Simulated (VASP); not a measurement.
Input of a VASP 6.6.1 run:

Contents of POSCAR:

```
CuI
1.0
    2.8957560265      2.8957560265      0.0000000000
   -2.8957560265      2.8957560265      0.0000000000
    0.0000000000      2.8957560265      2.8957560265
Cu I
1 1
Direct
    0.7500000000      0.2500000000      0.5000000000
    0.0000000000      0.0000000000      0.0000000000
```

Contents of INCAR.step1:

```
SYSTEM = CuI
ALGO = Normal ; EDIFF = 1E-4
ENCUT = 520 ; GGA = PE
ISMEAR = 0 ; LASPH = .True.
LCHARG = .False. ; LREAL = .False.
LWAVE = .True. ; NBANDS = 16
NELM = 100 ; PREC = Accurate
SIGMA = 0.01
```

File INCAR.step2:

```
SYSTEM = CuI
ALGO = Normal ; EDIFF = 1E-7
ENCUT = 520 ; ISIF = 2
ISMEAR = 0 ; ISTART = 1
LASPH = .True. ; LCHARG = .True.
LELF = .True. ; LMIXTAU = .True.
LREAL = .False. ; LVHAR = .True.
LWAVE = .False. ; METAGGA = R2SCAN
NBANDS = 16 ; NELM = 100
PREC = Accurate ; SIGMA = 0.01
```

KPOINTS

```
k-points
0
Gamma
  6 6 6
  0 0 0
```

Potentials or basis: VASP PAW PBE potentials, release 64 (Cu, I).

Run with:

```sh
$ cat potpaw_PBE.64/Cu/POTCAR potpaw_PBE.64/I/POTCAR > POTCAR
$ cp INCAR.step1 INCAR
$ mpirun -np 1 vasp_std > vasp.out
$ cp INCAR.step2 INCAR
$ mpirun -np 1 vasp_std > vasp.out
```

Problem. Predict the pressure.

Solution. 6.9 GPa.

Problem. Estimate the band gap on the k mesh.

Solution. 2.06 eV.

Caveat: the cell stands under pressure; the PAW data sets were made with another functional, which shifts forces and pressure a little; spin-orbit coupling is left out, which moves the levels of the heavy elements. r2SCAN opens gaps a little over a GGA but as a rule still falls short of measured ones.

The r2SCAN single point behind this (2 atoms in its input) took 31 s of wall time on one MPI rank of Intel Xeon 8481C. The host was shared, so the time is rough.
